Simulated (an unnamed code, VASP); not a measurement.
**Two plane-wave programs on Cu**

```xyz
1
Lattice="-1.4428 1.4428 1.3761 1.4428 -1.4428 1.3761 1.4428 1.4428 -1.3761" Properties=species:S:1:pos:R:3 pbc="T T T"
Cu    0.0000    0.0000    0.0000
```

Alike in both runs: task single point; functional r2SCAN; k mesh 16 × 16 × 16; occupations gaussian, width 0.1 eV; no spin polarisation.

|  | VASP | unnamed code |
| --- | --- | --- |
| version | VASP 6.6.1 | unnamed code |
| potentials or method | VASP PAW PBE potentials, release 64 (Cu) | scalar-relativistic, plane waves, PAW |
| plane-wave cutoff (eV) | 520 | 500 |
| valence electrons in the cell | 11 | 19 |

```tsv
	VASP	unnamed code	unnamed code less VASP
gap on the k mesh at the Fermi level (eV)	none	none	-
pressure (GPa)	0.9	0.3	-0.67
traceless stress, the component that is largest in VASP (GPa)	0.05	0.12	+0.066
```

VASP's potentials were made for PBE, not for r2SCAN. A gap of «none» marks a metal or a gap that the smearing closes. The functional is the same, so the differences come from potentials, cutoffs and numerics. VASP's potentials hold 11 valence electrons a cell and the unnamed code's 19, so a difference there can come from the potentials and not from the codes.

How long it took:

- unnamed code: 2.2 s of wall time on 1 thread of an AMD EPYC 9R45 (Zen 5), started by `dft run input.yaml --threads 1 --pin off --max-ram 2560MiB --backend cpu --events-out ev --progress --plain --runs-dir out`.

Each time is that of a single run on a shared host, so it is rough. A time includes anything else that the run computed. The unnamed code was a development build.
